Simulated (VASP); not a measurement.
MgSe, 2 atoms in the cell. Symmetry: Imm2, No. 44, orthorhombic system. Conventional cell: a = 4.171 Å, b = 4.248 Å, c = 6.008 Å, α = 90.00°, β = 90.00°, γ = 90.00°. Mg (site symmetry mm2) has 4 Se at 2.58 to 2.59 Å within 3.4 Å. Se (site symmetry mm2) has 4 Mg at 2.58 to 2.59 Å within 3.4 Å. 

| Quantity | Value |
| --- | --- |
| Program | VASP 6.6.1 |
| Task | single point |
| Functional | r2SCAN |
| Potentials or basis | VASP PAW PBE potentials, release 64 (Mg, Se) |
| Cutoff | 660 eV |
| k mesh | 6 × 6 × 6 |
| Occupations | gaussian, width 0.01 eV |
| Spin | no spin polarisation |
| Dipole correction | no |
| Further INCAR settings | ALGO = Normal; EDIFF = 1e-06; NBANDS = 11 |

Potentials or basis: VASP PAW PBE potentials, release 64 (Mg, Se).

Launch:

```sh
$ cat potpaw_PBE.64/Mg/POTCAR potpaw_PBE.64/Se/POTCAR > POTCAR
$ cp INCAR.step1 INCAR
$ mpirun -np 1 vasp_std > vasp.out
$ cp INCAR.step2 INCAR
$ mpirun -np 1 vasp_std > vasp.out
```

Hardware: 1 thread of Intel Xeon 8259CL, on a shared host.

Question: How long does it take, and how much memory?

Answer: Wall time 4.2 min on 1 thread of Intel Xeon 8259CL (shared host), peak memory 0.24 GiB. Counts: k points 46.
